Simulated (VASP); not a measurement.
Input of a VASP 6.6.1 run:

The input POSCAR:

```
Al3Cu2
1.0
    4.0919516368      0.0000000000      0.0000000000
   -2.0459758184      3.5437340685      0.0000000000
    0.0000000000      0.0000000000      4.9927787000
Al Cu
3 2
Direct
    0.0000000000      0.0000000000      0.0000000000
    0.3333333333      0.6666666667      0.3499253500
    0.6666666667      0.3333333333      0.6500746500
    0.3333333333      0.6666666667      0.8395121300
    0.6666666667      0.3333333333      0.1604878700
```

File INCAR.step1:

```
SYSTEM = Al3Cu2
PREC     = Accurate       ! precision mode
ENCUT    = 520            ! plane-wave cutoff, eV
ISMEAR   = 1              ! smearing method
SIGMA    = 0.01           ! smearing width, eV
LREAL    = .FALSE.        ! projectors in reciprocal space
LASPH    = .TRUE.         ! aspherical terms in the spheres
NELM     = 100            ! most SCF steps
NBANDS   = 24             ! bands
GGA      = PE             ! functional
ALGO     = Normal         ! electronic algorithm
EDIFF    = 1E-4           ! SCF threshold, eV
LWAVE    = .TRUE.         ! write WAVECAR
LCHARG   = .FALSE.        ! write CHGCAR
```

Contents of INCAR.step2:

```
SYSTEM = Al3Cu2
PREC     = Accurate       ! precision mode
ENCUT    = 520            ! plane-wave cutoff, eV
EDIFF    = 1E-6           ! SCF threshold, eV
ISMEAR   = 1              ! smearing method
SIGMA    = 0.01           ! smearing width, eV
LREAL    = .FALSE.        ! projectors in reciprocal space
LASPH    = .TRUE.         ! aspherical terms in the spheres
NELM     = 100            ! most SCF steps
ALGO     = Normal         ! electronic algorithm
ISIF     = 2              ! what is computed and relaxed
LWAVE    = .FALSE.        ! write WAVECAR
LCHARG   = .FALSE.        ! write CHGCAR
METAGGA  = R2SCAN         ! meta-GGA
LMIXTAU  = .TRUE.       
NBANDS   = 24             ! bands
ISTART   = 1
```

File KPOINTS:

```
Automatic mesh
0
G
  12 12 8
  0 0 0
```

Potentials or basis: VASP PAW PBE potentials, release 64 (Al, Cu).

Launch:

```console
$ cat potpaw_PBE.64/Al/POTCAR potpaw_PBE.64/Cu/POTCAR > POTCAR
$ cp INCAR.step1 INCAR
$ mpirun -np 1 vasp_std > vasp.out
$ cp INCAR.step2 INCAR
$ mpirun -np 1 vasp_std > vasp.out
```

Task: Estimate the band gap on the k mesh.

Result: Zero (an odd number of electrons rules out a gap without spin polarisation).

Task: What does it give for the largest force?

Result: 0.020 eV/Å.

Task: Estimate the pressure.

Result: 0.4 GPa.

Forces in eV/Å, atoms in the order of the input:
```
Al   0.000  0.000  0.000
Al   0.000  0.000  0.008
Al   0.000  0.000 -0.008
Cu   0.000  0.000  0.020
Cu   0.000  0.000 -0.020
```

Caveat: the PAW data sets were made with another functional, which shifts forces and pressure a little.

Run time: the r2SCAN single point behind this (5 atoms in its input) needed 7.3 min on one MPI rank of Intel Xeon 6975P-C (Granite Rapids). The host was shared with other jobs.
